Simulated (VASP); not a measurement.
# Li2S in VASP: single point with PBE

Aim: the single point of Li2S with PBE.

Everything below comes from runs of VASP 6.6.1. Logs are shortened: lines on timing, memory, paths and dates and some standing lists are left out, and cuts for length are marked.

## 1. The cell of the first run

The cell holds a wire or tube with vacuum around it, 9 atoms: a = 11.300 Å, b = 11.300 Å, c = 11.393 Å, α = 90.00°, β = 90.00°, γ = 90.00°.

## 2. Single point, PBE

INCAR

```
SYSTEM = Li2S
PREC = Accurate
ENCUT = 520
EDIFF = 1E-7
ISMEAR = 0
SIGMA = 0.05
LREAL = .FALSE.
LASPH = .TRUE.
NELM = 100
ALGO = Fast
ISIF = 2
LWAVE = .FALSE.
LCHARG = .FALSE.
GGA = PE
NBANDS = 28
```

KPOINTS

```
Automatic mesh
0
G
  1 1 4
  0 0 0
```

POSCAR

```
Li2S
1.0
   11.3000000000      0.0000000000      0.0000000000
    0.0000000000     11.3000000000      0.0000000000
    0.0000000000      0.0000000000     11.3926980055
Li S
6 3
Direct
    0.6092880537      0.5305605112      0.5004735970
    0.4437123661      0.6234077811      0.8340825536
    0.5554002266      0.4352739977      0.8325527752
    0.5562876339      0.6234077811      0.1659174464
    0.4445997734      0.4352739977      0.1674472248
    0.3907119463      0.5305605112      0.4995264030
    0.4993798160      0.5304814716      0.6666459896
    0.5006201840      0.5304814716      0.3333540104
    0.5000000000      0.5283284302      0.0000000000
```

Potentials or basis: VASP PAW PBE potentials, release 64 (Li_sv, S).

The run is started by

```bash
$ cat potpaw_PBE.64/Li_sv/POTCAR potpaw_PBE.64/S/POTCAR > POTCAR
$ mpirun -np 1 vasp_std > vasp.out
```

OUTCAR:

```text
SYSTEM = Li2S
   PREC = Accurate
   ENCUT = 520
   EDIFF = 1E-7
   ISMEAR = 0
   LREAL = .FALSE.
   LASPH = .TRUE.
   NELM = 100
   ISIF = 2
   GGA = PE

 ion  position               nearest neighbor table
   1  0.609  0.531  0.500-   7 2.26   8 2.27   6 2.47
   2  0.444  0.623  0.834-   9 2.27   7 2.27   3 2.47
   3  0.555  0.435  0.833-   7 2.27   9 2.27   2 2.47
   4  0.556  0.623  0.166-   9 2.27   8 2.27   5 2.47
   5  0.445  0.435  0.167-   8 2.27   9 2.27   4 2.47
   6  0.391  0.531  0.500-   8 2.26   7 2.27   1 2.47
   7  0.499  0.530  0.667-   1 2.26   3 2.27   6 2.27   2 2.27
   8  0.501  0.530  0.333-   6 2.26   5 2.27   1 2.27   4 2.27
   9  0.500  0.528  0.000-   2 2.27   4 2.27   3 2.27   5 2.27

  LATTYP: Found a simple tetragonal cell.
 ALAT       =    11.3000000000
 C/A-ratio  =     1.0082033633

  Lattice vectors:

 A1 = (  11.3000000000,   0.0000000000,   0.0000000000)
 A2 = (   0.0000000000,  11.3000000000,   0.0000000000)
 A3 = (   0.0000000000,   0.0000000000,  11.3926980055)

Analysis of symmetry for initial positions (statically):
=====================================================================
 Subroutine PRICEL returns:
 Original cell was already a primitive cell.

 Routine SETGRP: Setting up the symmetry group for a
 simple tetragonal supercell.

 Subroutine GETGRP returns: Found  2 space group operations
 (whereof  2 operations were pure point group operations)
 out of a pool of 16 trial point group operations.

The static configuration has the point symmetry C_2 .

Analysis of symmetry for dynamics (positions and initial velocities):
=====================================================================
 Subroutine PRICEL returns:
 Original cell was already a primitive cell.

 Routine SETGRP: Setting up the symmetry group for a
 simple tetragonal supercell.

 Subroutine GETGRP returns: Found  2 space group operations
 (whereof  2 operations were pure point group operations)
 out of a pool of 16 trial point group operations.

The dynamic configuration has the point symmetry C_2 .

 Subroutine INISYM returns: Found  2 space group operations
 (whereof  2 operations are pure point group operations),
 and found     1 'primitive' translations

----------------------------------------------------------------------------------------

                                     Primitive cell

  volume of cell :    1454.7336

  direct lattice vectors                    reciprocal lattice vectors
    11.300000000  0.000000000  0.000000000     0.088495575  0.000000000  0.000000000
     0.000000000 11.300000000  0.000000000     0.000000000  0.088495575  0.000000000
     0.000000000  0.000000000 11.392698005     0.000000000  0.000000000  0.087775521

  length of vectors
    11.300000000 11.300000000 11.392698005     0.088495575  0.088495575  0.087775521

  position of ions in fractional coordinates (direct lattice)
     0.609288054  0.530560511  0.500473597
     0.443712366  0.623407781  0.834082554
     0.555400227  0.435273998  0.832552775
     0.556287634  0.623407781  0.165917446
     0.444599773  0.435273998  0.167447225
     0.390711946  0.530560511  0.499526403
     0.499379816  0.530481472  0.666645990
     0.500620184  0.530481472  0.333354010
     0.500000000  0.528328430  0.000000000

  ion indices of the primitive-cell ions
   primitive index   ion index
                 1           1
                 2           2
                 3           3
                 4           4
                 5           5
                 6           6
                 7           7
                 8           8
                 9           9

----------------------------------------------------------------------------------------

 KPOINTS: Automatic mesh

Automatic generation of k-mesh.
 Grid dimensions read from file:
 generate k-points for:    1    1    4

 Generating k-lattice:

  Cartesian coordinates                     Fractional coordinates (reciprocal lattice)
     0.088495575  0.000000000  0.000000000     1.000000000  0.000000000  0.000000000
     0.000000000  0.088495575  0.000000000     0.000000000  1.000000000  0.000000000
     0.000000000  0.000000000  0.021943880     0.000000000  0.000000000  0.250000000

  Length of vectors
     0.088495575  0.088495575  0.021943880

  Shift w.r.t. Gamma in fractional coordinates (k-lattice)
     0.000000000  0.000000000  0.000000000

 Subroutine IBZKPT returns following result:
 ===========================================

 Found      3 irreducible k-points:

 Following reciprocal coordinates:
            Coordinates               Weight
  0.000000  0.000000  0.000000      1.000000
  0.000000  0.000000  0.250000      2.000000
  0.000000  0.000000  0.500000      1.000000
   k-points           NKPTS =      3   k-points in BZ     NKDIM =      3   number of bands    NBANDS=     28
   number of dos      NEDOS =    301   number of ions     NIONS =      9
   total plane-waves  NPLWV = 635040
   dimension x,y,z NGX =    84 NGY =   84 NGZ =   90
   dimension x,y,z NGXF=   168 NGYF=  168 NGZF=  180
   ions per type =               6   3
   NGX,Y,Z   is equivalent  to a cutoff of  12.36, 12.36, 13.13 a.u.
   NGXF,Y,Z  is equivalent  to a cutoff of  24.72, 24.72, 26.27 a.u.
 SYSTEM =  Li2S
   PREC   = accura    normal or accurate (medium, high low for compatibility)
   ISTART =      0    job   : 0-new  1-cont  2-samecut
   ICHARG =      2    charge: 1-file 2-atom 10-const
   ISPIN  =      1    spin polarized calculation?
   LNONCOLLINEAR =      F non collinear calculations
   LSORBIT =      F    spin-orbit coupling
   LASPH  =      T    aspherical Exc in radial PAW
   ENCUT  =  520.0 eV  38.22 Ry    6.18 a.u.  21.01 21.01 21.18*2*pi/ulx,y,z
   NELM   =    100;   NELMIN=  2; NELMDL= -5     # of ELM steps
   EDIFF  = 0.1E-06   stopping-criterion for ELM
   LREAL  =      F    real-space projection
   EDIFFG = 0.1E-05   stopping-criterion for IOM
   NSW    =      0    number of steps for IOM
   IBRION =     -1    ionic relax: 0-MD 1-quasi-New 2-CG
   NFREE  =      0    steps in history (QN), initial steepest desc. (CG)
   ISIF   =      2    stress and relaxation
   ISYM   =      2    0-nonsym 1-usesym 2-fastsym
   POTIM  = 0.5000    time-step for ionic-motion
   TEBEG  =    0.0;   TEEND  =   0.0 temperature during run
   PSTRESS=    0.0 pullay stress
   NELECT =      36.0000    total number of electrons
   NUPDOWN=      -1.0000    fix difference up-down
   EMIN   =  10.00;   EMAX   =-10.00  energy-range for DOS
   EFERMI =   0.00;   METHOD = LEGACY
   ISMEAR =     0;   SIGMA  =   0.05  broadening in eV -4-tet -1-fermi 0-gaus
   EFERMI_NEDOS =   21; number of points for ismear=-14 and -15
   IALGO  =     68    algorithm
   IMIX   =      4    mixing-type and parameters
     AMIX     =   0.40;   BMIX     =  1.00
     AMIX_MAG =   1.60;   BMIX_MAG =  1.00
  volume/ion in A,a.u.               =     161.64      1090.78
  Fermi-wavevector in a.u.,A,eV,Ry     =   0.477069  0.901530  3.096615  0.227595
  Thomas-Fermi vector in A             =   1.472802
   LORBIT       =      0    0 simple, 1 ext, 2 COOP (PROOUT), +10 PAW based schemes
   GGA     = PE    functional components
   LHFCALC =     F    Hartree Fock is set to
   AEXX    =    0.0000 exact exchange contribution
   IVDW    =     0    specifies the selected vdW correction
   LEPSILON=     F    determine dielectric tensor
   LRPA    =     F    only Hartree local field effects (RPA)
 non-spin polarized calculation
 RMM-DIIS sequential band-by-band and
 Gauss-broadening in eV      SIGMA  =   0.05
  energy-cutoff  :      520.00
  volume of cell :     1454.73
 maximum number of plane-waves:     39146
   NGX = 43   NGY = 43   NGZ = 43

 number of electron      36.0000016 magnetization

 Free energy of the ion-electron system (eV)
  ---------------------------------------------------
  ext. energy  EPLUGINS =         0.00000000
  ---------------------------------------------------
  free energy    TOTEN  =       -31.11020192 eV

  energy without entropy =      -31.11020192  energy(sigma->0) =      -31.11020192

 E-fermi :  -3.3870     XC(G=0):  -1.6674

 val. band max:       -3.7592993501   @ k =   0.0000   0.0000   0.0000
 cond. band min:      -0.8192369398   @ k =   0.0000   0.0000   0.0000
 fundamental gap:      2.9400624103
 Fermi energy:        -3.3870477865

 k-point     1 :       0.0000    0.0000    0.0000
  band No.  band energies     occupation
      1     -48.7361      2.00000
      2     -48.7356      2.00000
      3     -48.7355      2.00000
      4     -48.7076      2.00000
      5     -48.7076      2.00000
      6     -48.7074      2.00000
[... 20 lines left out ...]
     27       1.3094      0.00000
     28       2.0292      0.00000

 k-point     2 :       0.0000    0.0000    0.2500
  band No.  band energies     occupation
      1     -48.7360      2.00000
      2     -48.7357      2.00000
      3     -48.7354      2.00000
      4     -48.7077      2.00000
      5     -48.7076      2.00000
      6     -48.7074      2.00000
[... 20 lines left out ...]
     27       1.3745      0.00000
     28       2.6922      0.00000

 k-point     3 :       0.0000    0.0000    0.5000
  band No.  band energies     occupation
      1     -48.7360      2.00000
      2     -48.7358      2.00000
      3     -48.7354      2.00000
      4     -48.7077      2.00000
      5     -48.7075      2.00000
      6     -48.7075      2.00000
[... 20 lines left out ...]
     27       1.3221      0.00000
     28       1.3386      0.00000

------------------------ aborting loop because EDIFF is reached ----------------------------------------

  FORCE on cell =-STRESS in cart. coord.  units (eV):
  Direction    XX          YY          ZZ          XY          YZ          ZX
  --------------------------------------------------------------------------------------
  -------------------------------------------------------------------------------------
  Total       -0.0292110     -0.0354778      0.0452737      0.0000000      0.0000000      0.0002377
  in kB       -0.0321716     -0.0390736      0.0498624      0.0000000      0.0000000      0.0002618
  external PRESSURE =      -0.0071276 kB  Pullay stress =       0.0000000 kB

 VOLUME and BASIS-vectors are now :
 -----------------------------------------------------------------------------
  energy-cutoff  :      520.00
  volume of cell :     1454.73
      direct lattice vectors                 reciprocal lattice vectors
    11.300000000  0.000000000  0.000000000     0.088495575  0.000000000  0.000000000
     0.000000000 11.300000000  0.000000000     0.000000000  0.088495575  0.000000000
     0.000000000  0.000000000 11.392698005     0.000000000  0.000000000  0.087775521

 POSITION                                       TOTAL-FORCE (eV/Angst)
 -----------------------------------------------------------------------------------
      6.88496      5.99533      5.70174         0.019041      0.000530     -0.004986
      5.01395      7.04451      9.50245        -0.007473      0.012605     -0.004409
      6.27602      4.91860      9.48502         0.008404     -0.014012      0.006178
      6.28605      7.04451      1.89025         0.007473      0.012605      0.004409
      5.02398      4.91860      1.90768        -0.008404     -0.014012     -0.006178
      4.41504      5.99533      5.69095        -0.019041      0.000530      0.004986
      5.64299      5.99444      7.59490        -0.003776      0.002138      0.005365
      5.65701      5.99444      3.79780         0.003776      0.002138     -0.005365
      5.65000      5.97011      0.00000         0.000000     -0.002522      0.000000
 -----------------------------------------------------------------------------------
    total drift:                               -0.000000     -0.000517     -0.000001

  FREE ENERGIE OF THE ION-ELECTRON SYSTEM (eV)
  ---------------------------------------------------
  free  energy   TOTEN  =       -31.1102019235 eV

  energy  without entropy=      -31.1102019235  energy(sigma->0) =      -31.11020192
```

Run time: 11 min. Hardware: 1 thread of Intel Xeon Platinum 8259CL at 2.50GHz (Skylake/Cascade Lake), shared host; peak memory 1.2 GiB.

Results:

* Free energy: -31.1102 eV
* Largest force: 0.020 eV/Å
* Band gap on the k mesh: 2.94 eV

Forces on the atoms (eV/Å):
```
Li   0.019  0.001 -0.005
Li  -0.007  0.013 -0.004
Li   0.008 -0.014  0.006
Li   0.007  0.013  0.004
Li  -0.008 -0.014 -0.006
Li  -0.019  0.001  0.005
S   -0.004  0.002  0.005
S    0.004  0.002 -0.005
S    0.000 -0.003  0.000
```

Caveat: the cutoff is under 1.25 times the usual one of these potentials, so pressure, stress and relaxed cells hold a basis-set (Pulay) error.
